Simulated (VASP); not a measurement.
Input of a VASP 6.6.1 run:

Contents of INCAR:

```
PREC = Accurate ; ENCUT = 520
EDIFF = 1E-7 ; ISMEAR = 0
SIGMA = 0.1 ; LREAL = False
LASPH = True ; NELM = 100
ALGO = Normal ; ISIF = 2
LWAVE = False ; LCHARG = True
GGA = PS ; LELF = True
LVHAR = True ; NBANDS = 18
```

Contents of KPOINTS:

```
Automatic mesh
0
Gamma
  18 18 18
```

POSCAR

```
Si2W
1.0
   -1.6347202080      1.6347202080      3.9747192696
    1.6347202080     -1.6347202080      3.9747192696
    1.6347202080      1.6347202080     -3.9747192696
Si W
2 1
Direct
    0.3355316518      0.3355316518      0.0000000000
    0.6644683482      0.6644683482      0.0000000000
    0.0000000000      0.0000000000      0.0000000000
```

Potentials or basis: VASP PAW PBE potentials, release 64 (Si, W_sv).

Run with:

```console
$ cat potpaw_PBE.64/Si/POTCAR potpaw_PBE.64/W_sv/POTCAR > POTCAR
$ mpirun -np 1 vasp_std > vasp.out
```

Task: Estimate the largest force.

Result: 0.007 eV/Å.

Task: Estimate the pressure.

Result: -11.6 GPa.

Stress tensor (GPa, compression positive):
```
-11.59   0.00   0.00
  0.00 -11.59   0.00
  0.00   0.00 -11.67
```

Caveat: the cell stands under tension; the PAW data sets were made with another functional, which shifts forces and pressure a little.

Time and hardware: the PBEsol single point behind this (3 atoms in its input) took 3.2 min of wall time on one MPI rank of Intel Xeon 6975P-C (Granite Rapids). The host was shared with other jobs.
